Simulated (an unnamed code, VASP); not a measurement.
One calculation of BaO, two programs

Contents of POSCAR:

```
BaO
1.0
    0.0000000000      2.6821317402      2.6821317402
    2.6821317402      0.0000000000      2.6821317402
    2.6821317402      2.6821317402      0.0000000000
Ba O
1 1
Direct
    0.0000000000      0.0000000000      0.0000000000
    0.5000000000      0.5000000000      0.5000000000
```

File INCAR.step1:

```
ALGO = Normal ; EDIFF = 1E-5
ENCUT = 660 ; GGA = PE
GGA_COMPAT = False ; ISMEAR = 0
LASPH = True ; LCHARG = False
LREAL = False ; LWAVE = True
NBANDS = 15 ; NELM = 120
PREC = Accurate ; SIGMA = 0.01
```

Contents of INCAR.step2:

```
ALGO = Normal ; EDIFF = 1E-6
ENCUT = 660 ; GGA_COMPAT = False
ISIF = 2 ; ISMEAR = 0
ISTART = 1 ; LASPH = True
LCHARG = False ; LMIXTAU = True
LREAL = False ; LWAVE = False
METAGGA = R2SCAN ; NBANDS = 15
NELM = 120 ; PREC = Accurate
SIGMA = 0.01
```

KPOINTS

```
k-points
0
Gamma
  8 8 8
```

Input for the unnamed code:

```yaml
crystal:
  lattice:
    - [0.0, 2.6821317402, 2.6821317402]
    - [2.6821317402, 0.0, 2.6821317402]
    - [2.6821317402, 2.6821317402, 0.0]
  atoms:
    - { symbol: Ba, position: [0.0, 0.0, 0.0] }
    - { symbol: O, position: [0.5, 0.5, 0.5] }
kpoints:
  mp_grid: { grid: [8, 8, 8] }
  band_path:
    path:
      - [0.0, 0.0, 0.0]
      - [0.5, 0.0, 0.5]
      - [0.625, 0.25, 0.625]
      - [0.375, 0.375, 0.75]
      - [0.5, 0.5, 0.5]
      - [0.5, 0.25, 0.75]
    npoints: 1
hamiltonian:
  xc: r2scan
scf:
  occupations: { method: fixed }
  n_extra_bands: 4
output:
  forces: true
  stress: true
  eigenvalues: true
```

Change from the starting cell: hydrostatic strain -3.2%.

Alike in both runs: task single point; functional r2SCAN; k mesh 8 × 8 × 8; no spin polarisation.

```csv
,VASP,unnamed code
version,VASP 6.6.1,unnamed code
potentials or method,"VASP PAW PBE potentials, release 64 (Ba_sv, O)","plane waves, PAW"
plane-wave cutoff (eV),660,500
occupations,"gaussian, width 0.01 eV",fixed
valence electrons in the cell,16,16
```

The unnamed code gave:

```
gap on the k mesh at the Fermi level (eV) : 1.99
pressure (GPa)                            : 9.4
```

Problem. Which values does VASP return?

Solution. gap on the k mesh at the Fermi level (eV): 1.92; pressure (GPa): 11.8.

VASP's potentials were made for PBE, not for r2SCAN.

Spin-orbit coupling is off throughout.
